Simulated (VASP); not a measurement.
Crystal: Au.

```
Au
1.0
     0.00000    2.04000    2.04000
     2.04000    0.00000    2.04000
     2.04000    2.04000    0.00000
Au
1
Cartesian
  0.0000 0.0000 0.0000
```

```yaml
Program: VASP 6.6.1
Task: relaxation of cell and atoms
Functional: LDA
Potentials_or_basis: VASP PAW LDA potentials, release 64 (Au)
Cutoff: 500 eV
k_mesh: 18 × 18 × 18
Occupations: gaussian, width 0.1 eV
Spin: no spin polarisation
```

At the start: pressure -3.8 GPa; volume 16.98 Å³/atom.

Q: Where does the relaxation end?

A: Over 6 steps the energy falls by 4.2 meV/atom and the volume is 16.63 Å³/atom (-2.1 %); space group Fm-3m (No. 225, to 0.1 Å) before and after.

Step by step:
```csv
step,energy change (eV),largest force (eV/Å),pressure (GPa),volume (Å³)
1,0.0000,0.0000,-3.78,16.98
2,0.0107,0.0000,8.10,16.02
3,-0.0042,0.0000,-0.05,16.63
4,-0.0042,0.0000,0.03,16.63
5,-0.0042,0.0000,-0.03,16.63
6,-0.0042,0.0000,0.00,16.63
```

Final structure:
```
Au
1.0
     0.00000    2.02591    2.02591
     2.02591    0.00000    2.02591
     2.02591    2.02591    0.00000
Au
1
Direct
  0.00000 0.00000 0.00000
```

Run time: the LDA cell relaxation behind this took 51 s on one MPI rank of Intel Xeon 8481C. The command was `mpirun -np 1 vasp_std > vasp.out`. The host was shared, so the time is rough.
